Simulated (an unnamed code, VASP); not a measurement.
# Te5As: VASP beside the unnamed code

```
Te As
1.0
     3.51401    2.02882    5.35747
    -3.51401    2.02882    5.35747
     0.00000   -4.05763    5.35747
Te As
5 1
Direct
  0.08164 0.08164 0.08164
  0.91836 0.91836 0.91836
  0.00000 0.50000 0.50000
  0.50000 0.00000 0.50000
  0.50000 0.50000 0.00000
  0.50000 0.50000 0.50000
```

Alike in both runs: task relaxation of cell and atoms; functional PBE; k mesh 3 × 3 × 3; occupations gaussian, width 0.1 eV; no spin polarisation.

|  | VASP | unnamed code |
| --- | --- | --- |
| version | VASP 6.6.1 | unnamed code |
| potentials or method | VASP PAW PBE potentials, release 64 (Te, As) | scalar-relativistic, plane waves, PAW |
| plane-wave cutoff (eV) | 600 | 420 |
| valence electrons in the cell | 35 | 95 |

```tsv
	VASP	unnamed code	unnamed code less VASP
gap on the k mesh at the Fermi level, each at its own relaxed structure (eV)	none	none	-
relaxed volume (Å³/atom)	32.45	32.52	+0.066
relaxed length of the cell vector where the two differ most in proportion (Å)	5.813	5.825	+0.0119
```

A gap of «none» marks a metal or a gap that the smearing closes. VASP's potentials hold 35 valence electrons a cell and the unnamed code's 95, so a difference there can come from the potentials and not from the codes.

The k mesh is coarse, so the values compare programs but aren't converged. Spin-orbit coupling is off throughout. Noted on VASP's run: the volume moved by over 15 %.

Cost of the runs:

- unnamed code: 70 s of wall time on 1 thread of an Arm Neoverse V1, started by `dft run input.yaml --threads 1 --pin off --max-ram 2560MiB --backend cpu --events-out ev --progress --plain --runs-dir out`.

Each run was timed once on a shared host, so it is rough. The unnamed code's time covers its whole relaxation, of 12 steps. The unnamed code was a development build.
